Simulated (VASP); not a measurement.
Write the native input for VASP 6.6.1 that does the following.

* Task: single point
* Functional: PBE
* Dispersion: D3(BJ)
* Potentials or basis: VASP PAW PBE potentials, release 64 (Pb_d, O)
* Cutoff: 520 eV
* k mesh: 4 × 4 × 1
* Occupations: gaussian, width 0.1 eV
* Spin: no spin polarisation
* Dipole correction: yes
* Further INCAR settings: ALGO = Normal; EDIFF = 1e-06; NBANDS = 35; NELMDL = -8

The structure of Pb2O4 lies in POSCAR:

```
PbO2
1.0
    5.6858225589      0.0000000000      0.0000000000
    0.0000000000      5.6858225589      0.0000000000
    0.0000000000      0.0000000000     46.1601320800
Pb O
2 4
Direct
    0.0000000000      0.0000000000      0.2073147439
    0.0000000000      0.0000000000      0.3559418767
    0.0000000000      0.0000000000      0.2484056508
    0.0000000000      1.0000000000      0.1662336521
    0.0000000000      1.0000000000      0.3970229684
    0.0000000000      0.0000000000      0.3148509698
```

These files were run (other wordings do the same):

INCAR

```
PREC = Accurate ; ENCUT = 520
EDIFF = 1E-6 ; ISMEAR = 0
SIGMA = 0.1 ; LREAL = False
LASPH = True ; NELM = 120
ALGO = Normal ; ISIF = 2
LWAVE = False ; LCHARG = False
LDIPOL = True ; IDIPOL = 3
DIPOL = 0.5 0.5 0.282 ; GGA = PE
IVDW = 12 ; NBANDS = 35
GGA_COMPAT = False ; NELMDL = -8
```

KPOINTS

```
Automatic mesh
0
Gamma
  4 4 1
```

Potentials or basis: VASP PAW PBE potentials, release 64 (Pb_d, O).

Run with:

```console
$ cat potpaw_PBE.64/Pb_d/POTCAR potpaw_PBE.64/O/POTCAR > POTCAR
$ mpirun -np 1 vasp_std > vasp.out
```

Results of the run:

```yaml
Largest_force: 0.073 eV/Å
Gap_between_the_frontier_levels: 2.28 eV
Dispersion_energy_per_atom: -0.032 eV
```

Caveat: spin-orbit coupling is left out, which moves the levels of the heavy elements.

Wall time 14 min on 1 thread of Oxide Virtual Turin-like Processor (shared host), peak memory 1.2 GiB.
